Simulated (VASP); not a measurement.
Runs of VASP 6.6.1 on Ge. The structure is that of space group Fd-3m (No. 227), or close to it. The cells are those of the table. 

```csv
level,cell,k mesh,cutoff (eV),gap on the mesh (eV),pressure (GPa)
r2SCAN,"a = 4.052 Å, angles 60.0°, 2 atoms",6 × 6 × 6,550,0.04,-1.8
PBE,"a = 3.991 Å, angles 60.0°, 2 atoms",6 × 6 × 6,500,(a),3.9
PBE,"a = 4.154 Å, angles 60.0°, 2 atoms",6 × 6 × 6,500,none,-2.9
PBE,"a = 4.012 Å, angles 60.0°, 2 atoms",8 × 8 × 8,500,none,(b)
r2SCAN,"a = 3.930 Å, angles 60.0°, 2 atoms",6 × 6 × 6,550,0.63,5.2
```

Alike in all rows: task single point; potentials or basis VASP PAW PBE potentials, release 64 (Ge_d); no spin polarisation; smearing fermi-dirac 0.02 eV.

Fill in the values left out.

(a) 0.10; (b) 2.9.

Caveats: the PAW data sets were made with another functional, which shifts forces and pressure a little (at least some runs); the cell stands under pressure (at least some runs); semilocal functionals underestimate gaps, and a narrow one can read as zero (at least some runs).

A k mesh can miss the band edges, and the runs leave out spin-orbit coupling on Ge.

A gap of «none» marks levels without a gap at the run's occupations.

Wall-clock times with 2 atoms in the input: PBE single point (3 runs), 13 to 24 s each; r2SCAN single point (2 runs), 38 to 65 s each. They ran on one MPI rank of Intel Xeon (Emerald Rapids) or Intel Xeon 8481C. The times give a sense of scale, and aren't a controlled comparison. The hosts were shared with other jobs, which can slow a run.
